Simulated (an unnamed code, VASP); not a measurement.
**One calculation of ZnSe2, two programs**

```xyz
6
Lattice="5.1714 0.0000 0.0000 0.0000 6.4020 0.0000 0.0000 0.0000 4.0119" Properties=species:S:1:pos:R:3 pbc="T T T"
Zn    0.0000    0.0000    0.0000
Zn    2.5857    3.2010    2.0059
Se    0.9737    2.4993    0.0000
Se    1.6121    5.7003    2.0059
Se    4.1978    3.9027    0.0000
Se    3.5594    0.7017    2.0059
```

Change from the starting cell: species swapped into the FeS2 type (Pnnm, No. 58).

Alike in both runs: functional PBE; k mesh 8 × 6 × 10; occupations gaussian, width 0.01 eV; no spin polarisation.

The unnamed code relaxed the structure, and its values are those at the end. VASP's run is a single point on that final structure, the one shown.

|  | VASP | unnamed code |
| --- | --- | --- |
| version | VASP 6.6.1 | unnamed code |
| potentials or method | VASP PAW PBE potentials, release 64 (Zn, Se), cutoff 520 eV | scalar-relativistic, plane waves, PAW |
| valence electrons in the cell | 48 | 88 |

```csv
,VASP,unnamed code,unnamed code less VASP
gap on the k mesh at the Fermi level (eV),0.14,0.14,+0.001
least direct gap on the mesh (eV),0.37,0.37,-0.001
pressure (GPa),0.2,0.0,-0.15
rms of the force components (eV/Å),0.008,0.001,-0.0072
```

VASP's potentials hold 48 valence electrons a cell and the unnamed code's 88, so a difference there can come from the potentials and not from the codes.

How long it took:

|  | unnamed code | VASP |
| --- | --- | --- |
| wall time | 5.7 min | not given |
| run on | 1 thread | 1 core |
| processor | Intel Xeon at 2.7 GHz | Intel Xeon 6975P-C (Granite Rapids) |
| launch command | `dft run input.yaml --threads 1 --pin off --max-ram 2560MiB --backend cpu --events-out ev --progress --plain --runs-dir out` | `mpirun -np 1 vasp_std > vasp.out` |

Each time is that of a single run on a host shared with other jobs, which can slow it. The unnamed code's time covers its whole relaxation, of 6 steps. The unnamed code was a development build.
